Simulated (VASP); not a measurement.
Write the native input for VASP 6.6.1 that does the following.

* Task: single point
* Functional: r2SCAN
* Potentials or basis: VASP PAW PBE potentials, release 64 (Cu, O)
* Cutoff: 660 eV
* k mesh: 12 × 12 × 12
* Occupations: fermi-dirac, width 0.08 eV
* Spin: no spin polarisation
* Dipole correction: no
* Further INCAR settings: ALGO = Normal; EDIFF = 1e-06; NBANDS = 16

CuO (CsCl type):

```
Cu O
1.0
     2.63683    0.00000    0.00000
     0.00000    2.63683    0.00000
     0.00000    0.00000    2.63683
Cu O
1 1
Direct
  0.00000 0.00000 0.00000
  0.50000 0.50000 0.50000
```

One way to write it, as run:

POSCAR

```
CuO
1.0
    2.6368332336      0.0000000000      0.0000000000
    0.0000000000      2.6368332336      0.0000000000
    0.0000000000      0.0000000000      2.6368332336
Cu O
1 1
Direct
    0.0000000000      0.0000000000      0.0000000000
    0.5000000000      0.5000000000      0.5000000000
```

INCAR.step1

```
SYSTEM = CuO
  PREC = Accurate
  ENCUT = 660
  ISMEAR = -1
  SIGMA = 0.08
  LREAL = .False.
  LASPH = .True.
  NELM = 120
  NBANDS = 16
  GGA = PE
  ALGO = Normal
  EDIFF = 1E-5
  LWAVE = .True.
  LCHARG = .False.
  GGA_COMPAT = .False.
```

INCAR.step2

```
SYSTEM = CuO
  PREC = Accurate
  ENCUT = 660
  EDIFF = 1E-6
  ISMEAR = -1
  SIGMA = 0.08
  LREAL = .False.
  LASPH = .True.
  NELM = 120
  ALGO = Normal
  ISIF = 2
  LWAVE = .False.
  LCHARG = .True.
  METAGGA = R2SCAN
  LMIXTAU = .True.
  LELF = .True.
  LVHAR = .True.
  NBANDS = 16
  ISTART = 1
  GGA_COMPAT = .False.
```

KPOINTS

```
regular mesh
0
Gamma
  12 12 12
  0 0 0
```

Potentials or basis: VASP PAW PBE potentials, release 64 (Cu, O).

Run with:

```bash
$ cat potpaw_PBE.64/Cu/POTCAR potpaw_PBE.64/O/POTCAR > POTCAR
$ cp INCAR.step1 INCAR
$ mpirun -np 1 vasp_std > vasp.out
$ cp INCAR.step2 INCAR
$ mpirun -np 1 vasp_std > vasp.out
```

It gave:

* Pressure: -7.5 GPa
* Band gap on the k mesh: zero (an odd number of electrons rules out a gap without spin polarisation)

Caveat: the cell stands under tension; the PAW data sets were made with another functional, which shifts forces and pressure a little; an odd number of electrons without spin polarisation forces a metal; a magnetic or distorted state may lie lower; semilocal functionals often make such compounds metallic where correlation or magnetic order opens a gap, which also shifts bond lengths.

Run time: 86 s on 1 thread of Intel Xeon 8481C, with other jobs on the host, peak memory 0.17 GiB.
